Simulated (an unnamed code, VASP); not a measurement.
K: VASP beside the unnamed code

```
CELL_PARAMETERS angstrom
2.43880 -4.08482 0.01093
2.43273 4.08116 0.00121
0.01945 -0.00937 7.84664
ATOMIC_POSITIONS crystal
K 0.82108 0.16940 0.25456
K 0.17892 0.83060 0.74544
```

Change from the starting cell: all atoms moved at random, cell strained at random.

Alike in both runs: task single point; functional PBEsol; k mesh 10 × 10 × 6; occupations gaussian, width 0.1 eV; no spin polarisation.

```csv
,VASP,unnamed code
version,VASP 6.6.1,unnamed code
potentials or method,"VASP PAW PBE potentials, release 64 (K_sv), cutoff 520 eV","scalar-relativistic, plane waves, PAW"
valence electrons in the cell,18,18
```

```csv
,VASP,unnamed code,unnamed code less VASP
gap on the k mesh at the Fermi level (eV),none,none,-
pressure (GPa),-0.3,-0.3,+0.01
rms of the force components (eV/Å),0.013,0.014,+0.0005
```

VASP's potentials were made for PBE, not for PBEsol. Atom by atom the forces differ by 0.001 eV/Å (rms over components). A gap of «none» marks a metal or a gap that the smearing closes.

Run times:

|  | VASP | unnamed code |
| --- | --- | --- |
| wall time | not given | 25 s |
| run on | 1 core | 1 thread |
| processor | Intel Xeon Platinum 8259CL (Skylake/Cascade Lake) | not recorded |
| launch command | `mpirun -np 1 vasp_std > vasp.out` | `dft run input.yaml --threads 1 --pin off --max-ram 1331MiB --backend cpu --events-out ev --progress --plain --runs-dir out` |

Each run was timed once on a shared host, so it is rough. A time includes anything else that the run computed. The unnamed code was a development build.
